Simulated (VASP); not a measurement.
# Ta (Im-3m) in VASP: single point with PBE+D3(BJ)

Aim: the single point of Ta with PBE+D3(BJ).

Program: VASP 6.6.1. These are calculated values, not measurements. Logs are shortened: lines on timing, memory, paths and dates and some standing lists are left out, and cuts for length are marked.

### Step 1. The cell of the first run

Symmetry: Im-3m, No. 229, cubic system. The conventional cell has a = 3.285 Å, b = 3.285 Å, c = 3.285 Å, α = 90.00°, β = 90.00°, γ = 90.00°. Within 3.7 Å of Ta (site symmetry m-3m) lie 14 Ta at 2.84 to 3.29 Å.

### Step 2. Single point, PBE+D3(BJ)

Contents of INCAR:

```
SYSTEM = Ta
PREC     = Accurate       ! precision mode
ENCUT    = 500            ! plane-wave cutoff, eV
EDIFF    = 1E-6           ! SCF threshold, eV
ISMEAR   = 0              ! smearing method
SIGMA    = 0.1            ! smearing width, eV
LREAL    = .False.        ! projectors in reciprocal space
LASPH    = .True.         ! aspherical terms in the spheres
NELM     = 120            ! most SCF steps
ALGO     = Normal         ! electronic algorithm
ISIF     = 2              ! what is computed and relaxed
LWAVE    = .False.        ! write WAVECAR
LCHARG   = .True.         ! write CHGCAR
GGA      = PE             ! functional
IVDW     = 12             ! dispersion correction
LELF     = .True.         ! ELF
LVHAR    = .True.       
NBANDS   = 12             ! bands
GGA_COMPAT= .False.
```

Contents of KPOINTS:

```
regular mesh
0
Gamma
  18 18 18
  0 0 0
```

Contents of POSCAR:

```
Ta
1.0
   -1.6425382249      1.6425382249      1.6425382249
    1.6425382249     -1.6425382249      1.6425382249
    1.6425382249      1.6425382249     -1.6425382249
Ta
1
Direct
    0.0000000000      0.0000000000      0.0000000000
```

Potentials or basis: VASP PAW PBE potentials, release 64 (Ta_pv).

The run is started by

```console
$ cat potpaw_PBE.64/Ta_pv/POTCAR > POTCAR
$ mpirun -np 1 vasp_std > vasp.out
```

OUTCAR:

```text
SYSTEM = Ta
   PREC = Accurate
   ENCUT = 500
   EDIFF = 1E-6
   ISMEAR = 0
   LREAL = .False.
   LASPH = .True.
   NELM = 120
   ISIF = 2
   GGA = PE
   IVDW = 12
 IVDW          = 12

 ion  position               nearest neighbor table
   1  0.000  0.000  0.000-

  LATTYP: Found a body centered cubic cell.
 ALAT       =     3.2850764498

  Lattice vectors:

 A1 = (  -1.6425382249,   1.6425382249,   1.6425382249)
 A2 = (   1.6425382249,  -1.6425382249,   1.6425382249)
 A3 = (   1.6425382249,   1.6425382249,  -1.6425382249)

Analysis of symmetry for initial positions (statically):
=====================================================================
 Subroutine PRICEL returns:
 Original cell was already a primitive cell.

 Routine SETGRP: Setting up the symmetry group for a
 body centered cubic supercell.

 Subroutine GETGRP returns: Found 48 space group operations
 (whereof 48 operations were pure point group operations)
 out of a pool of 48 trial point group operations.

The static configuration has the point symmetry O_h .

Analysis of symmetry for dynamics (positions and initial velocities):
=====================================================================
 Subroutine PRICEL returns:
 Original cell was already a primitive cell.

 Routine SETGRP: Setting up the symmetry group for a
 body centered cubic supercell.

 Subroutine GETGRP returns: Found 48 space group operations
 (whereof 48 operations were pure point group operations)
 out of a pool of 48 trial point group operations.

The dynamic configuration has the point symmetry O_h .

 Subroutine INISYM returns: Found 48 space group operations
 (whereof 48 operations are pure point group operations),
 and found     1 'primitive' translations

----------------------------------------------------------------------------------------

                                     Primitive cell

  volume of cell :      17.7258

  direct lattice vectors                    reciprocal lattice vectors
    -1.642538225  1.642538225  1.642538225     0.000000000  0.304406919  0.304406919
     1.642538225 -1.642538225  1.642538225     0.304406919  0.000000000  0.304406919
     1.642538225  1.642538225 -1.642538225     0.304406919  0.304406919  0.000000000

  length of vectors
     2.844959659  2.844959659  2.844959659     0.430496393  0.430496393  0.430496393

  position of ions in fractional coordinates (direct lattice)
     0.000000000  0.000000000  0.000000000

  ion indices of the primitive-cell ions
   primitive index   ion index
                 1           1

----------------------------------------------------------------------------------------

 KPOINTS: regular mesh

Automatic generation of k-mesh.
 Grid dimensions read from file:
 generate k-points for:   18   18   18

 Generating k-lattice:

  Cartesian coordinates                     Fractional coordinates (reciprocal lattice)
     0.000000000  0.016911495  0.016911495     0.055555556  0.000000000  0.000000000
     0.016911495  0.000000000  0.016911495     0.000000000  0.055555556  0.000000000
     0.016911495  0.016911495  0.000000000     0.000000000  0.000000000  0.055555556

  Length of vectors
     0.023916466  0.023916466  0.023916466

  Shift w.r.t. Gamma in fractional coordinates (k-lattice)
     0.000000000  0.000000000  0.000000000

 Subroutine IBZKPT returns following result:
 ===========================================

 Found    195 irreducible k-points:

 Following reciprocal coordinates:
            Coordinates               Weight
  0.000000  0.000000  0.000000      1.000000
  0.055556  0.000000  0.000000     12.000000
  0.111111  0.000000  0.000000     12.000000
  0.166667  0.000000  0.000000     12.000000
  0.222222  0.000000  0.000000     12.000000
  0.277778  0.000000  0.000000     12.000000
[... 16 lines left out ...]
  0.333333  0.111111  0.000000     48.000000
  0.388889  0.111111 -0.000000     48.000000
 [... further k-points ...]
   k-points           NKPTS =    195   k-points in BZ     NKDIM =    195   number of bands    NBANDS=     12
   number of dos      NEDOS =    301   number of ions     NIONS =      1
   total plane-waves  NPLWV =  13824
   dimension x,y,z NGX =    24 NGY =   24 NGZ =   24
   dimension x,y,z NGXF=    48 NGYF=   48 NGZF=   48
   ions per type =               1
   NGX,Y,Z   is equivalent  to a cutoff of  14.02, 14.02, 14.02 a.u.
   NGXF,Y,Z  is equivalent  to a cutoff of  28.05, 28.05, 28.05 a.u.
 SYSTEM =  Ta
   PREC   = accura    normal or accurate (medium, high low for compatibility)
   ISTART =      0    job   : 0-new  1-cont  2-samecut
   ICHARG =      2    charge: 1-file 2-atom 10-const
   ISPIN  =      1    spin polarized calculation?
   LNONCOLLINEAR =      F non collinear calculations
   LSORBIT =      F    spin-orbit coupling
   LASPH  =      T    aspherical Exc in radial PAW
   ENCUT  =  500.0 eV  36.75 Ry    6.06 a.u.   5.19  5.19  5.19*2*pi/ulx,y,z
   NELM   =    120;   NELMIN=  2; NELMDL= -5     # of ELM steps
   EDIFF  = 0.1E-05   stopping-criterion for ELM
   LREAL  =      F    real-space projection
   EDIFFG = 0.1E-04   stopping-criterion for IOM
   NSW    =      0    number of steps for IOM
   IBRION =     -1    ionic relax: 0-MD 1-quasi-New 2-CG
   NFREE  =      0    steps in history (QN), initial steepest desc. (CG)
   ISIF   =      2    stress and relaxation
   ISYM   =      2    0-nonsym 1-usesym 2-fastsym
   POTIM  = 0.5000    time-step for ionic-motion
   TEBEG  =    0.0;   TEEND  =   0.0 temperature during run
   PSTRESS=    0.0 pullay stress
   NELECT =      11.0000    total number of electrons
   NUPDOWN=      -1.0000    fix difference up-down
   EMIN   =  10.00;   EMAX   =-10.00  energy-range for DOS
   EFERMI =   0.00;   METHOD = LEGACY
   ISMEAR =     0;   SIGMA  =   0.10  broadening in eV -4-tet -1-fermi 0-gaus
   EFERMI_NEDOS =   21; number of points for ismear=-14 and -15
   IALGO  =     38    algorithm
   IMIX   =      4    mixing-type and parameters
     AMIX     =   0.40;   BMIX     =  1.00
     AMIX_MAG =   1.60;   BMIX_MAG =  1.00
  volume/ion in A,a.u.               =      17.73       119.62
  Fermi-wavevector in a.u.,A,eV,Ry     =   1.396380  2.638775 26.529683  1.949877
  Thomas-Fermi vector in A             =   2.519740
   LORBIT       =      0    0 simple, 1 ext, 2 COOP (PROOUT), +10 PAW based schemes
   GGA     = PE    functional components
   LHFCALC =     F    Hartree Fock is set to
   AEXX    =    0.0000 exact exchange contribution
   IVDW    =    12    specifies the selected vdW correction
   LEPSILON=     F    determine dielectric tensor
   LRPA    =     F    only Hartree local field effects (RPA)
 non-spin polarized calculation
 Gauss-broadening in eV      SIGMA  =   0.10
  energy-cutoff  :      500.00
  volume of cell :       17.73
 maximum number of plane-waves:       468
 NGX is ok and might be reduce to    24

 number of electron      11.0000002 magnetization

 Free energy of the ion-electron system (eV)
  ---------------------------------------------------
  ext. energy  EPLUGINS =         0.00000000
  ---------------------------------------------------
  free energy    TOTEN  =       -11.80501627 eV

  energy without entropy =      -11.79902010  energy(sigma->0) =      -11.80201819

 E-fermi :   5.6294     XC(G=0): -12.6996

 val. band max:        5.6248339595   @ k =   0.1111   0.0556   0.0556
 cond. band min:       5.6327405985   @ k =  -0.2778   0.3889   0.1111
 fundamental gap:      0.0079066389
 Fermi energy:         5.6294456688

 k-point     1 :       0.0000    0.0000    0.0000
  band No.  band energies     occupation
      1     -27.3876      2.00000
      2     -27.3876      2.00000
      3     -27.3876      2.00000
      4      -2.3611      2.00000
      5       6.3533      0.00000
      6       6.3533      0.00000
      7       6.3533      0.00000
      8       9.6833      0.00000
      9       9.6833      0.00000
     10      20.7026      0.00000
     11      20.7026      0.00000
     12      20.7026      0.00000

 k-point     2 :       0.0556    0.0000    0.0000
  band No.  band energies     occupation
      1     -27.4284      2.00000
      2     -27.4001      2.00000
      3     -27.3878      2.00000
      4      -2.2198      2.00000
      5       6.2604      0.00000
      6       6.3272      0.00000
      7       6.4915      0.00000
      8       9.5292      0.00000
      9       9.6830      0.00000
     10      20.3741      0.00000
     11      20.8321      0.00000
     12      20.9499      0.00000

 k-point     3 :       0.1111    0.0000    0.0000
  band No.  band energies     occupation
      1     -27.5445      2.00000
      2     -27.4358      2.00000
      3     -27.3885      2.00000
      4      -1.8109      2.00000
      5       6.0049      0.00000
      6       6.2169      0.00000
      7       6.9019      0.00000
      8       9.2080      0.00000
      9       9.6903      0.00000
     10      20.3737      0.00000
     11      21.1592      0.00000
     12      21.6668      0.00000

 k-point     4 :       0.1667    0.0000    0.0000
  band No.  band energies     occupation
      1     -27.7185      2.00000
      2     -27.4901      2.00000
      3     -27.3896      2.00000
      4      -1.1817      2.00000
      5       5.6428      0.84975
      6       5.9704      0.00000
      7       7.5717      0.00000
      8       8.9890      0.00000
      9       9.7251      0.00000
     10      20.3733      0.00000
     11      21.4513      0.00000
     12      22.7909      0.00000

 k-point     5 :       0.2222    0.0000    0.0000
  band No.  band energies     occupation
      1     -27.9260      2.00000
      2     -27.5559      2.00000
      3     -27.3909      2.00000
      4      -0.4213      2.00000
      5       5.2381      2.00000
      6       5.6473      0.80029
      7       8.4777      0.00000
      8       9.0060      0.00000
      9       9.8084      0.00000
     10      20.3718      0.00000
     11      21.2700      0.00000
     12      23.1139      0.00000
[... 228 lines left out ...]
      1     -28.1680      2.00000
      2     -27.6375      2.00000
      3     -27.4424      2.00000
      4       0.6833      2.00000
      5       4.8177      2.00000
      6       5.1415      2.00000
      7       8.8182      0.00000
      8      10.1371      0.00000
      9      10.3156      0.00000
     10      20.3450      0.00000
     11      20.5698      0.00000
     12      22.1745      0.00000

 k-point    22 :       0.2778    0.1111    0.0000
  band No.  band energies     occupation
      1     -28.3331      2.00000
      2     -27.7149      2.00000
      3     -27.4461      2.00000
      4       1.2528      2.00000
      5       4.5119      2.00000
      6       5.2414      2.00000
      7       9.1017      0.00000
      8      10.4421      0.00000
      9      11.3974      0.00000
     10      19.3552      0.00000
     11      20.3672      0.00000
     12      20.8592      0.00000

 k-point    23 :       0.3333    0.1111    0.0000
  band No.  band energies     occupation
      1     -28.4641      2.00000
      2     -27.7785      2.00000
      3     -27.4487      2.00000
      4       1.5161      2.00000
      5       4.2904      2.00000
      6       5.7168      0.21644
      7       9.3668      0.00000
      8      10.5710      0.00000
      9      12.6472      0.00000
     10      18.2838      0.00000
     11      19.5251      0.00000
     12      20.3879      0.00000

 k-point    24 :       0.3889    0.1111   -0.0000
  band No.  band energies     occupation
      1     -28.5480      2.00000
      2     -27.8201      2.00000
      3     -27.4502      2.00000
      4       1.5732      2.00000
      5       4.1541      2.00000
      6       6.3192      0.00000
      7       9.4381      0.00000
      8      10.7640      0.00000
      9      13.6719      0.00000
     10      17.3511      0.00000
     11      18.7310      0.00000
     12      20.3830      0.00000

 [... further k-points ...]

------------------------ aborting loop because EDIFF is reached ----------------------------------------

 Edisp (eV)   -0.67350

 E8    (eV) :    -0.3527

  FORCE on cell =-STRESS in cart. coord.  units (eV):
  Direction    XX          YY          ZZ          XY          YZ          ZX
  --------------------------------------------------------------------------------------
  -------------------------------------------------------------------------------------
  Total       0.01320     0.01320     0.01320     0.00000    -0.00000    -0.00000
  in kB       1.19318     1.19318     1.19318     0.00000    -0.00000    -0.00000
  external pressure =        1.19 kB  Pullay stress =        0.00 kB

 VOLUME and BASIS-vectors are now :
 -----------------------------------------------------------------------------
  energy-cutoff  :      500.00
  volume of cell :       17.73
      direct lattice vectors                 reciprocal lattice vectors
    -1.642538225  1.642538225  1.642538225     0.000000000  0.304406919  0.304406919
     1.642538225 -1.642538225  1.642538225     0.304406919  0.000000000  0.304406919
     1.642538225  1.642538225 -1.642538225     0.304406919  0.304406919  0.000000000

 POSITION                                       TOTAL-FORCE (eV/Angst)
 -----------------------------------------------------------------------------------
      0.00000      0.00000      0.00000         0.000000      0.000000      0.000000
 -----------------------------------------------------------------------------------
    total drift:                                0.000000      0.000000      0.000000

  FREE ENERGIE OF THE ION-ELECTRON SYSTEM (eV)
  ---------------------------------------------------
  free  energy   TOTEN  =       -12.4785149655 eV

  energy  without entropy=      -12.4725187972  energy(sigma->0) =      -12.47551688
```

It took 18 s on 1 thread of Intel Xeon (Emerald Rapids), shared host; peak memory 0.18 GiB.

Results:

| Quantity | Value |
| --- | --- |
| Free energy | -12.4785 eV |
| Pressure | 0.1 GPa |
| Band gap on the k mesh | zero (an odd number of electrons rules out a gap without spin polarisation) |
| Dispersion energy per atom | -0.673 eV |

Levels at points of the mesh, in eV from the Fermi level:
| k point | band 2 | band 3 | band 4 | band 5 | band 6 | band 7 | band 8 | band 9 |
| --- | --- | --- | --- | --- | --- | --- | --- | --- |
| (0.00, 0.00, 0.00) | -33.02 | -33.02 | -7.99 | 0.72 | 0.72 | 0.72 | 4.05 | 4.05 |
| (0.50, 0.00, 0.00) | -33.42 | -33.03 | -4.46 | -1.60 | 1.65 | 3.95 | 4.99 | 7.95 |
| (0.50, 0.50, 0.50) | -33.88 | -33.88 | -3.91 | -3.91 | 6.96 | 6.96 | 6.96 | 8.79 |

Caveat: spin-orbit coupling is left out, which moves the levels of the heavy elements.
